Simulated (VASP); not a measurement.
# Ge (Fd-3m) in VASP: a series of runs

The runs below take Ge through single point, relaxation of cell and atoms, with PBE.

Program: VASP 6.6.1. These are calculated values, not measurements. Logs are shortened: lines on timing, memory, paths and dates and some standing lists are left out, and cuts for length are marked.

## (1) The cell of the first run

Symmetry: Fd-3m, No. 227, cubic system. Conventional cell: a = 5.762 Å, b = 5.762 Å, c = 5.762 Å, α = 90.00°, β = 90.00°, γ = 90.00°. Ge (site symmetry -43m) has 4 Ge at 2.49 Å within 3.3 Å.

## (2) Single point, PBE

Contents of INCAR:

```
PREC     = Accurate       # precision mode
ENCUT    = 500            # plane-wave cutoff, eV
EDIFF    = 1E-6           # SCF threshold, eV
ISMEAR   = 0              # smearing method
SIGMA    = 0.1            # smearing width, eV
LREAL    = False          # projectors in reciprocal space
LASPH    = True           # aspherical terms in the spheres
NELM     = 120            # most SCF steps
ALGO     = Normal         # electronic algorithm
ISIF     = 2              # what is computed and relaxed
LWAVE    = False          # write WAVECAR
LCHARG   = False          # write CHGCAR
GGA      = PE             # functional
NBANDS   = 21             # bands
GGA_COMPAT= False
```

Contents of KPOINTS:

```
Automatic mesh
0
Gamma
  12 12 12
```

Contents of POSCAR:

```
Ge
1.0
    0.0000000000      2.8807917831      2.8807917831
    2.8807917831      0.0000000000      2.8807917831
    2.8807917831      2.8807917831      0.0000000000
Ge
2
Direct
    0.0000000000      0.0000000000      0.0000000000
    0.2500000000      0.2500000000      0.2500000000
```

Potentials or basis: VASP PAW PBE potentials, release 64 (Ge_d).

Started as:

```bash
$ cat potpaw_PBE.64/Ge_d/POTCAR > POTCAR
$ mpirun -np 1 vasp_std > vasp.out
```

OUTCAR:

```text
PREC = Accurate
   ENCUT = 500
   EDIFF = 1E-6
   ISMEAR = 0
   LREAL = False
   LASPH = True
   NELM = 120
   ISIF = 2
   GGA = PE

 ion  position               nearest neighbor table
   1  0.000  0.000  0.000-   2 2.49   2 2.49   2 2.49   2 2.49
   2  0.250  0.250  0.250-   1 2.49   1 2.49   1 2.49   1 2.49

  LATTYP: Found a face centered cubic cell.
 ALAT       =     5.7615835662

  Lattice vectors:

 A1 = (   0.0000000000,   2.8807917831,   2.8807917831)
 A2 = (   2.8807917831,   0.0000000000,   2.8807917831)
 A3 = (   2.8807917831,   2.8807917831,   0.0000000000)

Analysis of symmetry for initial positions (statically):
=====================================================================
 Subroutine PRICEL returns:
 Original cell was already a primitive cell.

 Routine SETGRP: Setting up the symmetry group for a
 face centered cubic supercell.

 Subroutine GETGRP returns: Found 48 space group operations
 (whereof 24 operations were pure point group operations)
 out of a pool of 48 trial point group operations.

The static configuration has the point symmetry T_d .
 The point group associated with its full space group is O_h .

Analysis of symmetry for dynamics (positions and initial velocities):
=====================================================================
 Subroutine PRICEL returns:
 Original cell was already a primitive cell.

 Routine SETGRP: Setting up the symmetry group for a
 face centered cubic supercell.

 Subroutine GETGRP returns: Found 48 space group operations
 (whereof 24 operations were pure point group operations)
 out of a pool of 48 trial point group operations.

The dynamic configuration has the point symmetry T_d .
 The point group associated with its full space group is O_h .

 Subroutine INISYM returns: Found 48 space group operations
 (whereof 24 operations are pure point group operations),
 and found     1 'primitive' translations

----------------------------------------------------------------------------------------

                                     Primitive cell

  volume of cell :      47.8152

  direct lattice vectors                    reciprocal lattice vectors
     0.000000000  2.880791783  2.880791783    -0.173563394  0.173563394  0.173563394
     2.880791783  0.000000000  2.880791783     0.173563394 -0.173563394  0.173563394
     2.880791783  2.880791783  0.000000000     0.173563394  0.173563394 -0.173563394

  length of vectors
     4.074054810  4.074054810  4.074054810     0.300620617  0.300620617  0.300620617

  position of ions in fractional coordinates (direct lattice)
     0.000000000  0.000000000  0.000000000
     0.250000000  0.250000000  0.250000000

  ion indices of the primitive-cell ions
   primitive index   ion index
                 1           1
                 2           2

----------------------------------------------------------------------------------------

 KPOINTS: Automatic mesh

Automatic generation of k-mesh.
 Grid dimensions read from file:
 generate k-points for:   12   12   12

 Generating k-lattice:

  Cartesian coordinates                     Fractional coordinates (reciprocal lattice)
    -0.014463616  0.014463616  0.014463616     0.083333333  0.000000000  0.000000000
     0.014463616 -0.014463616  0.014463616     0.000000000  0.083333333  0.000000000
     0.014463616  0.014463616 -0.014463616     0.000000000  0.000000000  0.083333333

  Length of vectors
     0.025051718  0.025051718  0.025051718

  Shift w.r.t. Gamma in fractional coordinates (k-lattice)
     0.000000000  0.000000000  0.000000000

 Subroutine IBZKPT returns following result:
 ===========================================

 Found     72 irreducible k-points:

 Following reciprocal coordinates:
            Coordinates               Weight
  0.000000  0.000000  0.000000      1.000000
  0.083333  0.000000  0.000000      8.000000
  0.166667  0.000000  0.000000      8.000000
  0.250000  0.000000  0.000000      8.000000
  0.333333  0.000000  0.000000      8.000000
  0.416667  0.000000  0.000000      8.000000
[... 16 lines left out ...]
  0.500000  0.166667  0.000000     24.000000
 -0.416667  0.166667  0.000000     24.000000
 [... further k-points ...]
   k-points           NKPTS =     72   k-points in BZ     NKDIM =     72   number of bands    NBANDS=     21
   number of dos      NEDOS =    301   number of ions     NIONS =      2
   total plane-waves  NPLWV =  27000
   dimension x,y,z NGX =    30 NGY =   30 NGZ =   30
   dimension x,y,z NGXF=    60 NGYF=   60 NGZF=   60
   ions per type =               2
   NGX,Y,Z   is equivalent  to a cutoff of  12.24, 12.24, 12.24 a.u.
   NGXF,Y,Z  is equivalent  to a cutoff of  24.48, 24.48, 24.48 a.u.
 SYSTEM =  unknown system
   PREC   = accura    normal or accurate (medium, high low for compatibility)
   ISTART =      0    job   : 0-new  1-cont  2-samecut
   ICHARG =      2    charge: 1-file 2-atom 10-const
   ISPIN  =      1    spin polarized calculation?
   LNONCOLLINEAR =      F non collinear calculations
   LSORBIT =      F    spin-orbit coupling
   LASPH  =      T    aspherical Exc in radial PAW
   ENCUT  =  500.0 eV  36.75 Ry    6.06 a.u.   7.43  7.43  7.43*2*pi/ulx,y,z
   NELM   =    120;   NELMIN=  2; NELMDL= -5     # of ELM steps
   EDIFF  = 0.1E-05   stopping-criterion for ELM
   LREAL  =      F    real-space projection
   EDIFFG = 0.1E-04   stopping-criterion for IOM
   NSW    =      0    number of steps for IOM
   IBRION =     -1    ionic relax: 0-MD 1-quasi-New 2-CG
   NFREE  =      0    steps in history (QN), initial steepest desc. (CG)
   ISIF   =      2    stress and relaxation
   ISYM   =      2    0-nonsym 1-usesym 2-fastsym
   POTIM  = 0.5000    time-step for ionic-motion
   TEBEG  =    0.0;   TEEND  =   0.0 temperature during run
   PSTRESS=    0.0 pullay stress
   NELECT =      28.0000    total number of electrons
   NUPDOWN=      -1.0000    fix difference up-down
   EMIN   =  10.00;   EMAX   =-10.00  energy-range for DOS
   EFERMI =   0.00;   METHOD = LEGACY
   ISMEAR =     0;   SIGMA  =   0.10  broadening in eV -4-tet -1-fermi 0-gaus
   EFERMI_NEDOS =   21; number of points for ismear=-14 and -15
   IALGO  =     38    algorithm
   IMIX   =      4    mixing-type and parameters
     AMIX     =   0.40;   BMIX     =  1.00
     AMIX_MAG =   1.60;   BMIX_MAG =  1.00
  volume/ion in A,a.u.               =      23.91       161.34
  Fermi-wavevector in a.u.,A,eV,Ry     =   1.369638  2.588240 25.523263  1.875907
  Thomas-Fermi vector in A             =   2.495495
   LORBIT       =      0    0 simple, 1 ext, 2 COOP (PROOUT), +10 PAW based schemes
   GGA     = PE    functional components
   LHFCALC =     F    Hartree Fock is set to
   AEXX    =    0.0000 exact exchange contribution
   IVDW    =     0    specifies the selected vdW correction
   LEPSILON=     F    determine dielectric tensor
   LRPA    =     F    only Hartree local field effects (RPA)
 non-spin polarized calculation
 Gauss-broadening in eV      SIGMA  =   0.10
  energy-cutoff  :      500.00
  volume of cell :       47.82
 maximum number of plane-waves:      1243
 NGX is ok and might be reduce to    30

 number of electron      27.9999979 magnetization

 Free energy of the ion-electron system (eV)
  ---------------------------------------------------
  ext. energy  EPLUGINS =         0.00000000
  ---------------------------------------------------
  free energy    TOTEN  =        -9.03577239 eV

  energy without entropy =       -9.03532676  energy(sigma->0) =       -9.03554958

 E-fermi :   4.4543     XC(G=0):  -9.6689

 val. band max:        4.3208232817   @ k =   0.0833   0.0000   0.0000
 cond. band min:       4.4751383718   @ k =   0.0000   0.0000   0.0000
 fundamental gap:      0.1543150901
 Fermi energy:         4.4542615365

 k-point     1 :       0.0000    0.0000    0.0000
  band No.  band energies     occupation
      1     -20.2710      2.00000
      2     -20.2710      2.00000
      3     -20.2710      2.00000
      4     -20.2389      2.00000
      5     -20.2389      2.00000
      6     -20.0560      2.00000
[... 13 lines left out ...]
     20      13.8134      0.00000
     21      13.8134      0.00000

 k-point     2 :       0.0833    0.0000    0.0000
  band No.  band energies     occupation
      1     -20.2747      2.00000
      2     -20.2747      2.00000
      3     -20.2700      2.00000
      4     -20.2340      2.00000
      5     -20.2340      2.00000
      6     -20.0627      2.00000
[... 13 lines left out ...]
     20      13.2855      0.00000
     21      13.2855      0.00000

 k-point     3 :       0.1667    0.0000    0.0000
  band No.  band energies     occupation
      1     -20.2812      2.00000
      2     -20.2812      2.00000
      3     -20.2672      2.00000
      4     -20.2240      2.00000
      5     -20.2240      2.00000
      6     -20.0719      2.00000
[... 13 lines left out ...]
     20      12.7528      0.00000
     21      12.7528      0.00000

 k-point     4 :       0.2500    0.0000    0.0000
  band No.  band energies     occupation
      1     -20.2867      2.00000
      2     -20.2867      2.00000
      3     -20.2633      2.00000
      4     -20.2144      2.00000
      5     -20.2144      2.00000
      6     -20.0797      2.00000
[... 13 lines left out ...]
     20      12.7228      0.00000
     21      12.7228      0.00000

 k-point     5 :       0.3333    0.0000    0.0000
  band No.  band energies     occupation
      1     -20.2902      2.00000
      2     -20.2902      2.00000
      3     -20.2594      2.00000
      4     -20.2074      2.00000
      5     -20.2074      2.00000
      6     -20.0848      2.00000
[... 13 lines left out ...]
     20      13.3157      0.00000
     21      13.3157      0.00000
[... 382 lines left out ...]
     20      14.0000      0.00000
     21      14.5804      0.00000

 k-point    22 :       0.4167    0.1667    0.0000
  band No.  band energies     occupation
      1     -20.3031      2.00000
      2     -20.2924      2.00000
      3     -20.2501      2.00000
      4     -20.1989      2.00000
      5     -20.1811      2.00000
      6     -20.1241      2.00000
[... 13 lines left out ...]
     20      14.2911      0.00000
     21      15.3934      0.00000

 k-point    23 :       0.5000    0.1667    0.0000
  band No.  band energies     occupation
      1     -20.3066      2.00000
      2     -20.2954      2.00000
      3     -20.2407      2.00000
      4     -20.1913      2.00000
      5     -20.1841      2.00000
      6     -20.1183      2.00000
[... 13 lines left out ...]
     20      15.1313      0.00000
     21      15.4439      0.00000

 k-point    24 :      -0.4167    0.1667    0.0000
  band No.  band energies     occupation
      1     -20.3068      2.00000
      2     -20.2975      2.00000
      3     -20.2358      2.00000
      4     -20.1919      2.00000
      5     -20.1858      2.00000
      6     -20.1067      2.00000
[... 13 lines left out ...]
     20      13.9708      0.00000
     21      14.5843      0.00000

 [... further k-points ...]
[... 5 lines left out ...]
  --------------------------------------------------------------------------------------
  -------------------------------------------------------------------------------------
  Total       -0.0353503     -0.0353503     -0.0353503     -0.0000000     -0.0000000      0.0000000
  in kB       -1.1845069     -1.1845069     -1.1845069     -0.0000000     -0.0000000      0.0000000
  external PRESSURE =      -1.1845069 kB  Pullay stress =       0.0000000 kB

 VOLUME and BASIS-vectors are now :
 -----------------------------------------------------------------------------
  energy-cutoff  :      500.00
  volume of cell :       47.82
      direct lattice vectors                 reciprocal lattice vectors
     0.000000000  2.880791783  2.880791783    -0.173563394  0.173563394  0.173563394
     2.880791783  0.000000000  2.880791783     0.173563394 -0.173563394  0.173563394
     2.880791783  2.880791783  0.000000000     0.173563394  0.173563394 -0.173563394

 POSITION                                       TOTAL-FORCE (eV/Angst)
 -----------------------------------------------------------------------------------
      0.00000      0.00000      0.00000         0.000000      0.000000      0.000000
      1.44040      1.44040      1.44040        -0.000000     -0.000000     -0.000000
 -----------------------------------------------------------------------------------
    total drift:                                0.000000      0.000000      0.000000

  FREE ENERGIE OF THE ION-ELECTRON SYSTEM (eV)
  ---------------------------------------------------
  free  energy   TOTEN  =        -9.0357723940 eV

  energy  without entropy=       -9.0353267630  energy(sigma->0) =       -9.03554958
```

Wall time 62 s (1 thread of Intel Xeon (Emerald Rapids), shared host); peak memory 0.2 GiB.

What came out:

```
Free energy            : -9.0358 eV
Pressure               : -0.1 GPa
Band gap on the k mesh : zero (filled and empty bands touch)
```

Levels at points of the mesh, in eV from the Fermi level:
| k point | band 12 | band 13 | band 14 | band 15 | band 16 | band 17 |
| --- | --- | --- | --- | --- | --- | --- |
| (0.00, 0.00, 0.00) | -0.43 | 0.02 | 0.02 | 0.02 | 2.55 | 2.55 |
| (0.50, 0.00, 0.00) | -7.34 | -1.30 | -1.30 | 0.04 | 3.74 | 3.74 |
| (0.50, 0.50, 0.00) | -8.67 | -2.87 | -2.87 | 0.84 | 0.84 | 9.09 |

Caveat: semilocal functionals underestimate gaps, and a narrow one can read as zero.

## (3) Single point, PBE

Contents of INCAR:

```
PREC = Accurate
ENCUT = 500
EDIFF = 1E-6
ISMEAR = 0
SIGMA = 0.1
LREAL = F
LASPH = T
NELM = 120
ALGO = Normal
ISIF = 2
LWAVE = F
LCHARG = F
GGA = PE
NBANDS = 21
GGA_COMPAT = F
```

Contents of KPOINTS:

```
Automatic mesh
0
Gamma
  14 14 14
```

POSCAR is that of step 2.

Potentials or basis: VASP PAW PBE potentials, release 64 (Ge_d).

Started as:

```bash
$ cat potpaw_PBE.64/Ge_d/POTCAR > POTCAR
$ mpirun -np 1 vasp_std > vasp.out
```

Run time: 88 s. Hardware: 1 thread of Intel Xeon (Emerald Rapids), shared host; peak memory 0.22 GiB.

Results (log left out):

```yaml
Free_energy: -9.0365 eV
Pressure: -0.1 GPa
Band_gap_on_the_k_mesh: zero (filled and empty bands touch)
```

Levels at points of the mesh, in eV from the Fermi level:
```tsv
k point	band 10	band 11	band 12	band 13	band 14	band 15	band 16	band 17	band 18	band 19
(0.00, 0.00, 0.00)	-24.51	-12.36	-0.45	0.01	0.01	0.01	2.54	2.54	2.54	6.30
(0.50, 0.00, 0.00)	-24.49	-10.40	-7.35	-1.31	-1.31	0.03	3.73	3.73	7.11	10.23
(0.50, 0.50, 0.00)	-24.48	-8.68	-8.68	-2.88	-2.88	0.83	0.83	9.08	9.08	11.08
```

Caveat: semilocal functionals underestimate gaps, and a narrow one can read as zero.

## (4) Relaxation of cell and atoms, PBE

This run uses another cell than the first one, of 22.64 Å³/atom.

Contents of INCAR:

```
ALGO = Normal ; EDIFF = 1E-7
EDIFFG = -0.002 ; ENCUT = 500
GGA = PE ; GGA_COMPAT = False
IBRION = 2 ; ISIF = 3
ISMEAR = 0 ; LASPH = True
LCHARG = False ; LREAL = False
LWAVE = False ; NELM = 120
NELMIN = 4 ; NSW = 100
PREC = Accurate ; SIGMA = 0.1
```

Contents of KPOINTS:

```
k-points
0
Gamma
  14 14 14
```

Contents of POSCAR:

```
Ge
1.0
    0.0000000000      2.8290000000      2.8290000000
    2.8290000000      0.0000000000      2.8290000000
    2.8290000000      2.8290000000      0.0000000000
Ge
2
Direct
    0.0000000000      0.0000000000      0.0000000000
    0.2500000000      0.2500000000      0.2500000000
```

Started as:

```bash
$ cat potpaw_PBE.64/Ge_d/POTCAR > POTCAR
$ mpirun -np 1 vasp_std > vasp.out
```

Run time: 4.1 min. Hardware: 1 thread of Intel Xeon (Emerald Rapids), shared host; peak memory 0.21 GiB.

The run converged. Its results:

- Free energy: -9.0345 eV
- Relaxed volume: 23.84 Å³/atom
- Relaxed cell: a = 4.070 Å, b = 4.070 Å, c = 4.070 Å, α = 60.00°, β = 60.00°, γ = 60.00°
- Space group after relaxing (to 0.1 Å): Fd-3m (No. 227)
- Energy gained by relaxing: 12.5 meV/atom
- Ionic steps: 3
- Pressure after relaxing: 0.0 GPa
- Band gap on the k mesh: zero (filled and empty bands touch)

The path:
```tsv
step	energy change (eV)	largest force (eV/Å)	pressure (GPa)	volume (Å³)
1	0.0000	0.0000	3.48	45.28
2	-0.0219	0.0000	-1.12	48.58
3	-0.0250	0.0000	-0.01	47.68
```

Final structure:
```
Ge
1.0
     0.00000    2.87802    2.87802
     2.87802    0.00000    2.87802
     2.87802    2.87802    0.00000
Ge
2
Direct
  0.00000 0.00000 0.00000
  0.25000 0.25000 0.25000
```

Levels at points of the mesh, in eV from the Fermi level:
```csv
k point,band 11,band 12,band 13,band 14,band 15,band 16,band 17,band 18
"(0.00, 0.00, 0.00)",-12.38,-0.42,0.01,0.01,0.01,2.54,2.54,2.54
"(0.50, 0.00, 0.00)",-10.42,-7.36,-1.32,-1.32,0.04,3.72,3.72,7.11
"(0.50, 0.50, 0.00)",-8.69,-8.69,-2.89,-2.89,0.82,0.82,9.10,9.10
```

Caveat: semilocal functionals underestimate gaps, and a narrow one can read as zero.

## (5) The runs side by side

```tsv
task	cell	k mesh	gap on the mesh (eV)	pressure (GPa)
single point	a = 4.074 Å, angles 60.0°, 2 atoms	12 × 12 × 12	none	-0.1
single point	a = 4.074 Å, angles 60.0°, 2 atoms	14 × 14 × 14	none	-0.1
relaxation of cell and atoms	relaxed from a = 4.001 Å, angles 60.0°, 2 atoms	14 × 14 × 14	none	0.0
```

Alike in all rows: level PBE; potentials or basis VASP PAW PBE potentials, release 64 (Ge_d); no spin polarisation; cutoff (eV) 500; smearing gaussian 0.1 eV.

Caveats: semilocal functionals underestimate gaps, and a narrow one can read as zero.

Absolute energies hang on the potentials; compare differences alone.

The gap in the log of VASP goes by the Fermi energy; the results here count the filled bands.